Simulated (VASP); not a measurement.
# CmAs (F-43m) in VASP: further runs

Runs on CmAs. Level: PBE+U. Tasks: single point.

Everything below comes from runs of VASP 6.6.1. Logs are shortened: lines on timing, memory, paths and dates and some standing lists are left out, and cuts for length are marked.

### 1 The cell of the first run

Symmetry: F-43m, No. 216, cubic system. Conventional cell: a = 6.709 Å, b = 6.709 Å, c = 6.709 Å, α = 90.00°, β = 90.00°, γ = 90.00°. Cm (site symmetry -43m) has 4 As at 2.91 Å within 3.8 Å. As (site symmetry -43m) has 4 Cm at 2.91 Å within 3.8 Å.

### 2 Single point, PBE+U, collinear spin

INCAR reads:

```
SYSTEM = CmAs
PREC = Accurate
ENCUT = 520
EDIFF = 1E-6
ISMEAR = 0
SIGMA = 0.05
LREAL = .False.
LASPH = .True.
NELM = 150
ALGO = Normal
ISIF = 2
LWAVE = .False.
LCHARG = .True.
ISPIN = 2
MAGMOM = 7 0
LORBIT = 11
LMAXMIX = 6
LDAU = .True.
LDAUTYPE = 2
LDAUL = 3 -1
LDAUU = 4 0
LDAUJ = 0 0
LDAUPRINT = 1
GGA = PE
LELF = .True.
LVHAR = .True.
NBANDS = 22
```

KPOINTS reads:

```
regular mesh
0
Gamma
  6 6 6
  0 0 0
```

POSCAR reads:

```
CmAs
1.0
    0.0000000000      3.3546856537      3.3546856537
    3.3546856537      0.0000000000      3.3546856537
    3.3546856537      3.3546856537      0.0000000000
Cm As
1 1
Direct
    0.0000000000      0.0000000000      0.0000000000
    0.2500000000      0.2500000000      0.2500000000
```

Potentials or basis: VASP PAW PBE potentials, release 64 (Cm, As).

The run is started by

```sh
$ cat potpaw_PBE.64/Cm/POTCAR potpaw_PBE.64/As/POTCAR > POTCAR
$ mpirun -np 1 vasp_std > vasp.out
```

OUTCAR:

```text
SYSTEM = CmAs
   PREC = Accurate
   ENCUT = 520
   EDIFF = 1E-6
   ISMEAR = 0
   LREAL = .False.
   LASPH = .True.
   NELM = 150
   ISIF = 2
   ISPIN = 2
   LORBIT = 11
   GGA = PE

 ion  position               nearest neighbor table
   1  0.000  0.000  0.000-   2 2.91   2 2.91   2 2.91   2 2.91
   2  0.250  0.250  0.250-   1 2.91   1 2.91   1 2.91   1 2.91

  LATTYP: Found a face centered cubic cell.
 ALAT       =     6.7093713074

  Lattice vectors:

 A1 = (   0.0000000000,   3.3546856537,   3.3546856537)
 A2 = (   3.3546856537,   0.0000000000,   3.3546856537)
 A3 = (   3.3546856537,   3.3546856537,   0.0000000000)

Analysis of symmetry for initial positions (statically):
=====================================================================
 Subroutine PRICEL returns:
 Original cell was already a primitive cell.

 Routine SETGRP: Setting up the symmetry group for a
 face centered cubic supercell.

 Subroutine GETGRP returns: Found 24 space group operations
 (whereof 24 operations were pure point group operations)
 out of a pool of 48 trial point group operations.

The static configuration has the point symmetry T_d .

Analysis of symmetry for dynamics (positions and initial velocities):
=====================================================================
 Subroutine PRICEL returns:
 Original cell was already a primitive cell.

 Routine SETGRP: Setting up the symmetry group for a
 face centered cubic supercell.

 Subroutine GETGRP returns: Found 24 space group operations
 (whereof 24 operations were pure point group operations)
 out of a pool of 48 trial point group operations.

The dynamic configuration has the point symmetry T_d .

Analysis of structural, dynamic, and magnetic symmetry:
=====================================================================
 Subroutine PRICEL returns:
 Original cell was already a primitive cell.

 Routine SETGRP: Setting up the symmetry group for a
 face centered cubic supercell.

 Subroutine GETGRP returns: Found 24 space group operations
 (whereof 24 operations were pure point group operations)
 out of a pool of 48 trial point group operations.

The overall configuration has the point symmetry T_d .

 Subroutine INISYM returns: Found 24 space group operations
 (whereof 24 operations are pure point group operations),
 and found     1 'primitive' translations

----------------------------------------------------------------------------------------

                                     Primitive cell

  volume of cell :      75.5067

  direct lattice vectors                    reciprocal lattice vectors
     0.000000000  3.354685654  3.354685654    -0.149045261  0.149045261  0.149045261
     3.354685654  0.000000000  3.354685654     0.149045261 -0.149045261  0.149045261
     3.354685654  3.354685654  0.000000000     0.149045261  0.149045261 -0.149045261

  length of vectors
     4.744241949  4.744241949  4.744241949     0.258153965  0.258153965  0.258153965

[... 117 lines left out ...]
spin component  1

  0.9919 -0.0000  0.0000  0.0000  0.0000  0.0000  0.0000
 -0.0000  0.9885 -0.0000  0.0000  0.0000 -0.0000  0.0000
  0.0000 -0.0000  0.9919 -0.0000 -0.0000 -0.0000  0.0000
  0.0000  0.0000 -0.0000  0.9919  0.0000  0.0000  0.0000
  0.0000  0.0000 -0.0000  0.0000  0.9919 -0.0000 -0.0000
  0.0000 -0.0000 -0.0000  0.0000 -0.0000  0.9918  0.0000
  0.0000  0.0000  0.0000  0.0000 -0.0000  0.0000  0.9919

spin component  2

  0.0078 -0.0000 -0.0010  0.0000  0.0000  0.0000  0.0000
 -0.0000  0.0092 -0.0000  0.0000  0.0000 -0.0000  0.0000
 -0.0010 -0.0000  0.0083 -0.0000 -0.0000 -0.0000 -0.0000
  0.0000  0.0000 -0.0000  0.0071  0.0000  0.0000  0.0000
  0.0000  0.0000 -0.0000  0.0000  0.0083 -0.0000  0.0010
  0.0000 -0.0000 -0.0000  0.0000 -0.0000  0.0091  0.0000
  0.0000  0.0000 -0.0000  0.0000  0.0010  0.0000  0.0078

 occupancies and eigenvectors

  o =  0.0071  v =  0.0000  0.0000  0.0000  0.0000  0.0000  0.0000  0.0000  0.0000  0.0000  0.0000 -0.0380 -0.6119  0.0000  0.7900      0.0000  0.0000  0.0000  0.0000  0.0000  0.0000  0.0000  0.0000  0.0000  0.0000  0.0000  0.0000  0.0000  0.0000
  o =  0.0071  v =  0.0000  0.0000  0.0000  0.0000  0.0000  0.0000  0.0000  0.0000  0.0000 -0.0000 -0.9993  0.0233  0.0000 -0.0301      0.0000  0.0000  0.0000  0.0000  0.0000  0.0000  0.0000  0.0000  0.0000  0.0000  0.0000  0.0000  0.0000  0.0000
  o =  0.0071  v =  0.0000  0.0000  0.0000  0.0000  0.0000  0.0000  0.0000 -0.7906 -0.0000 -0.6124  0.0000  0.0000  0.0000  0.0000      0.0000  0.0000  0.0000  0.0000  0.0000  0.0000  0.0000  0.0000  0.0000  0.0000  0.0000  0.0000  0.0000  0.0000
  o =  0.0091  v =  0.0000  0.0000  0.0000  0.0000  0.0000  0.0000  0.0000  0.6124 -0.0000 -0.7906  0.0000  0.0000  0.0000  0.0000      0.0000  0.0000  0.0000  0.0000  0.0000  0.0000  0.0000  0.0000  0.0000  0.0000  0.0000  0.0000  0.0000  0.0000
  o =  0.0091  v =  0.0000  0.0000  0.0000  0.0000  0.0000  0.0000  0.0000  0.0000  0.0000 -0.0000 -0.0000 -0.7906  0.0029 -0.6124      0.0000  0.0000  0.0000  0.0000  0.0000  0.0000  0.0000  0.0000  0.0000  0.0000  0.0000  0.0000  0.0000  0.0000
  o =  0.0091  v =  0.0000  0.0000  0.0000  0.0000  0.0000  0.0000  0.0000  0.0000  0.0000  0.0000  0.0000  0.0023  1.0000  0.0018      0.0000  0.0000  0.0000  0.0000  0.0000  0.0000  0.0000  0.0000  0.0000  0.0000  0.0000  0.0000  0.0000  0.0000
  o =  0.0092  v =  0.0000  0.0000  0.0000  0.0000  0.0000  0.0000  0.0000  0.0000  1.0000 -0.0000  0.0000  0.0000 -0.0000 -0.0000      0.0000  0.0000  0.0000  0.0000  0.0000  0.0000  0.0000  0.0000  0.0000  0.0000  0.0000  0.0000  0.0000  0.0000
  o =  0.9885  v =  0.0000 -1.0000 -0.0000  0.0000 -0.0000 -0.0000 -0.0000  0.0000  0.0000  0.0000  0.0000  0.0000  0.0000  0.0000      0.0000  0.0000  0.0000  0.0000  0.0000  0.0000  0.0000  0.0000  0.0000  0.0000  0.0000  0.0000  0.0000  0.0000
  o =  0.9918  v =  0.0000 -0.0000 -0.0000 -0.0000  0.2639  0.9426  0.2044  0.0000  0.0000  0.0000  0.0000  0.0000  0.0000  0.0000      0.0000  0.0000  0.0000  0.0000  0.0000  0.0000  0.0000  0.0000  0.0000  0.0000  0.0000  0.0000  0.0000  0.0000
  o =  0.9918  v =  0.6124  0.0000 -0.7906 -0.0000 -0.0000 -0.0000 -0.0000  0.0000  0.0000  0.0000  0.0000  0.0000  0.0000  0.0000      0.0000  0.0000  0.0000  0.0000  0.0000  0.0000  0.0000  0.0000  0.0000  0.0000  0.0000  0.0000  0.0000  0.0000
  o =  0.9918  v =  0.0000 -0.0000 -0.0000 -0.0000  0.7452 -0.3338  0.5772  0.0000  0.0000  0.0000  0.0000  0.0000  0.0000  0.0000      0.0000  0.0000  0.0000  0.0000  0.0000  0.0000  0.0000  0.0000  0.0000  0.0000  0.0000  0.0000  0.0000  0.0000
  o =  0.9919  v =  0.0000 -0.0000  0.0000 -0.9784  0.1267 -0.0000 -0.1635  0.0000  0.0000  0.0000  0.0000  0.0000  0.0000  0.0000      0.0000  0.0000  0.0000  0.0000  0.0000  0.0000  0.0000  0.0000  0.0000  0.0000  0.0000  0.0000  0.0000  0.0000
  o =  0.9919  v = -0.7906  0.0000 -0.6124 -0.0000 -0.0000 -0.0000 -0.0000  0.0000  0.0000  0.0000  0.0000  0.0000  0.0000  0.0000      0.0000  0.0000  0.0000  0.0000  0.0000  0.0000  0.0000  0.0000  0.0000  0.0000  0.0000  0.0000  0.0000  0.0000
  o =  0.9919  v =  0.0000  0.0000 -0.0000 -0.2068 -0.5991  0.0000  0.7735  0.0000  0.0000  0.0000  0.0000  0.0000  0.0000  0.0000      0.0000  0.0000  0.0000  0.0000  0.0000  0.0000  0.0000  0.0000  0.0000  0.0000  0.0000  0.0000  0.0000  0.0000

 number of electron      23.0000000 magnetization       7.0015301

 Free energy of the ion-electron system (eV)
  ---------------------------------------------------
  ext. energy  EPLUGINS =         0.00000000
  ---------------------------------------------------
  free energy    TOTEN  =       -23.63311900 eV

  energy without entropy =      -23.63311900  energy(sigma->0) =      -23.63311900

 E-fermi :   3.7137     XC(G=0):  -8.4862

 val. band max:        3.3158120112   @ k =  -0.3333   0.5000   0.1667
 cond. band min:       4.5687984626   @ k =  -0.3333   0.5000   0.1667
 fundamental gap:      1.2529864514
 Fermi energy:         3.7136748664

 spin component 1

 k-point     1 :       0.0000    0.0000    0.0000
  band No.  band energies     occupation
      1     -48.4478      1.00000
      2     -18.1613      1.00000
      3     -18.1613      1.00000
      4     -18.1613      1.00000
      5      -6.0472      1.00000
      6      -1.1655      1.00000
[... 389 lines left out ...]
     21      11.0281      0.00000
     22      11.3221      0.00000
 Fermi energy:         3.7136748664

 spin component 2

 k-point     1 :       0.0000    0.0000    0.0000
  band No.  band energies     occupation
      1     -44.6324      1.00000
      2     -15.3882      1.00000
      3     -15.3882      1.00000
      4     -15.3882      1.00000
      5      -6.0090      1.00000
      6       2.4458      1.00000
[... 389 lines left out ...]
     21      11.8243      0.00000
     22      12.1516      0.00000

------------------------ aborting loop because EDIFF is reached ----------------------------------------

  FORCE on cell =-STRESS in cart. coord.  units (eV):
  Direction    XX          YY          ZZ          XY          YZ          ZX
  --------------------------------------------------------------------------------------
  -------------------------------------------------------------------------------------
  Total       -0.8261331     -0.8261331     -0.8261331      0.0000000      0.0000000     -0.0000000
  in kB      -17.5297260    -17.5297260    -17.5297260      0.0000000      0.0000000     -0.0000000
  external PRESSURE =     -17.5297260 kB  Pullay stress =       0.0000000 kB

 VOLUME and BASIS-vectors are now :
 -----------------------------------------------------------------------------
  energy-cutoff  :      520.00
  volume of cell :       75.51
      direct lattice vectors                 reciprocal lattice vectors
     0.000000000  3.354685654  3.354685654    -0.149045261  0.149045261  0.149045261
     3.354685654  0.000000000  3.354685654     0.149045261 -0.149045261  0.149045261
     3.354685654  3.354685654  0.000000000     0.149045261  0.149045261 -0.149045261

 POSITION                                       TOTAL-FORCE (eV/Angst)
 -----------------------------------------------------------------------------------
      0.00000      0.00000      0.00000        -0.000000      0.000000      0.000000
      1.67734      1.67734      1.67734         0.000000     -0.000000     -0.000000
 -----------------------------------------------------------------------------------
    total drift:                                0.000000      0.000000      0.000000

  FREE ENERGIE OF THE ION-ELECTRON SYSTEM (eV)
  ---------------------------------------------------
  free  energy   TOTEN  =       -23.6331190023 eV

  energy  without entropy=      -23.6331190023  energy(sigma->0) =      -23.63311900

 total charge

# of ion       s       p       d       f       tot
--------------------------------------------------
    1        2.187   6.223   0.658   6.981  16.049
    2        1.206   1.637   0.007   0.000   2.850
--------------------------------------------------
tot          3.394   7.859   0.665   6.981  18.899

 magnetization (x)

# of ion       s       p       d       f       tot
--------------------------------------------------
    1        0.033  -0.118   0.121   6.867   6.903
    2       -0.010  -0.076   0.002   0.000  -0.084
--------------------------------------------------
tot          0.023  -0.194   0.124   6.867   6.820
```

Run time: 2.5 min. Hardware: 1 thread of AMD EPYC 7R13 (Zen 3), shared host; peak memory 0.25 GiB.

What came out:

```yaml
Free_energy: -23.6331 eV
Pressure: -1.8 GPa
Band_gap_on_the_k_mesh: 1.25 eV
Net_moment: 7.00 μB per cell
Site_moments: Cm +6.90; As -0.08 μB
Valence_electrons_inside_the_program's_atomic_spheres: Cm 16.05; As 2.85
```

Levels at points of the mesh, in eV from the valence-band top:
Spin up:
```
           k point  band 12  band 13  band 14  band 15  band 16  band 17  band 18  band 19
(0.00, 0.00, 0.00)    -4.37    -1.05    -1.05    -1.05     1.60     2.81     2.81     6.60
(0.50, 0.00, 0.00)    -4.39    -1.93    -0.71    -0.71     2.76     3.24     3.24     4.21
(0.50, 0.50, 0.00)    -4.37    -2.36    -0.01    -0.01     1.30     2.43     3.82     4.04
```
Spin down:
| k point | band 4 | band 5 | band 6 | band 7 | band 8 | band 9 | band 10 | band 11 | band 12 | band 13 |
| --- | --- | --- | --- | --- | --- | --- | --- | --- | --- | --- |
| (0.00, 0.00, 0.00) | -18.70 | -9.32 | -0.87 | -0.87 | -0.87 | 1.48 | 3.33 | 3.33 | 3.33 | 3.48 |
| (0.50, 0.00, 0.00) | -18.72 | -8.72 | -1.73 | -0.55 | -0.55 | 2.91 | 3.02 | 3.17 | 3.17 | 3.45 |
| (0.50, 0.50, 0.00) | -18.75 | -8.50 | -2.22 | -0.02 | -0.02 | 1.91 | 2.92 | 3.24 | 3.34 | 3.34 |

Eigenvalues of the final occupation matrices:
| site | spin | trace | eigenvalues |
| --- | --- | --- | --- |
| site 1 f | 1 | 6.94 | 0.99 0.99 0.99 0.99 0.99 0.99 0.99 |
| site 1 f | 2 | 0.06 | 0.01 0.01 0.01 0.01 0.01 0.01 0.01 |

Caveat: the magnetic or orbital state may not be the lowest; spin-orbit coupling is left out, which moves the levels of the heavy elements; the U is typed as a test and isn't derived for this compound.

### 3 Single point, PBE+U, collinear spin

INCAR reads:

```
ALGO     = Normal         # electronic algorithm
EDIFF    = 1E-6           # SCF threshold, eV
ENCUT    = 520            # plane-wave cutoff, eV
GGA      = PE             # functional
ISIF     = 2              # what is computed and relaxed
ISMEAR   = 0              # smearing method
ISPIN    = 2              # spin polarisation
LASPH    = T              # aspherical terms in the spheres
LCHARG   = F              # write CHGCAR
LDAU     = T              # DFT+U
LDAUJ    = 0 0          
LDAUL    = 3 -1           # shell
LDAUPRINT= 1            
LDAUTYPE = 2            
LDAUU    = 4 0            # U, eV
LMAXMIX  = 6              # l up to which the mixer works
LORBIT   = 11             # projections on sites
LREAL    = F              # projectors in reciprocal space
LWAVE    = F              # write WAVECAR
MAGMOM   = 7.52 -7.52 0 0 # initial moments
NBANDS   = 35             # bands
NELM     = 150            # most SCF steps
PREC     = Accurate       # precision mode
SIGMA    = 0.05           # smearing width, eV
```

KPOINTS reads:

```
k-points
0
Gamma
  6 6 3
```

POSCAR reads:

```
CmAs
1.0
    0.0000000000      3.3113288068      3.3113288068
    6.6226576136      3.3113288068      3.3113288068
    6.6226576136      6.6226576136      0.0000000000
Cm As
2 2
Direct
    0.0000000000      0.0000000000      0.0000000000
    0.0000000000      0.0000000000      0.5000000000
    0.2500000000      0.2500000000      0.0000000000
    0.2500000000      0.2500000000      0.5000000000
```

Potentials or basis: VASP PAW PBE potentials, release 64 (Cm, As).

The run is started by

```sh
$ cat potpaw_PBE.64/Cm/POTCAR potpaw_PBE.64/As/POTCAR > POTCAR
$ mpirun -np 1 vasp_std > vasp.out
```

Run time: 23 min. Hardware: 1 thread of AMD EPYC 7R13 (Zen 3), shared host; peak memory 0.58 GiB.

It converged, with:

```
Free energy                                           : -47.3189 eV
Pressure                                              : 0.0 GPa
Band gap on the k mesh                                : 1.29 eV
Net moment                                            : 0.00 μB per cell
Site moments                                          : Cm +6.96, -6.96; As +0.00 μB
Valence electrons inside the program's atomic spheres : Cm 16.09; As 2.87
```

Stress tensor (GPa, compression positive):
```
 0.04  0.00  0.00
 0.00 -0.05  0.00
 0.00  0.00 -0.05
```

Levels at points of the mesh, in eV from the valence-band top:
Spin up:
| k point | band 21 | band 22 | band 23 | band 24 | band 25 | band 26 |
| --- | --- | --- | --- | --- | --- | --- |
| (0.00, 0.00, 0.00) | -1.25 | -0.20 | -0.20 | 1.38 | 1.39 | 2.50 |
| (0.50, 0.00, 0.00) | -0.96 | -0.82 | -0.78 | 2.59 | 2.71 | 2.88 |
| (0.50, 0.50, 0.00) | -0.21 | -0.21 | 0.00 | 1.32 | 1.32 | 2.43 |
Spin down:
```csv
k point,band 21,band 22,band 23,band 24,band 25,band 26
"(0.00, 0.00, 0.00)",-1.25,-0.20,-0.20,1.38,1.39,2.50
"(0.50, 0.00, 0.00)",-0.96,-0.82,-0.78,2.59,2.71,2.88
"(0.50, 0.50, 0.00)",-0.21,-0.21,0.00,1.32,1.32,2.43
```

Eigenvalues of the final occupation matrices:
| site | spin | trace | eigenvalues |
| --- | --- | --- | --- |
| site 1 f | 1 | 6.94 | 0.99 0.99 0.99 0.99 0.99 0.99 0.99 |
| site 1 f | 2 | 0.06 | 0.01 0.01 0.01 0.01 0.01 0.01 0.01 |
| site 2 f | 1 | 0.06 | 0.01 0.01 0.01 0.01 0.01 0.01 0.01 |
| site 2 f | 2 | 6.94 | 0.99 0.99 0.99 0.99 0.99 0.99 0.99 |

Caveat: the magnetic or orbital state may not be the lowest; spin-orbit coupling is left out, which moves the levels of the heavy elements; the U is typed as a test and isn't derived for this compound. A k mesh can miss the band edges.
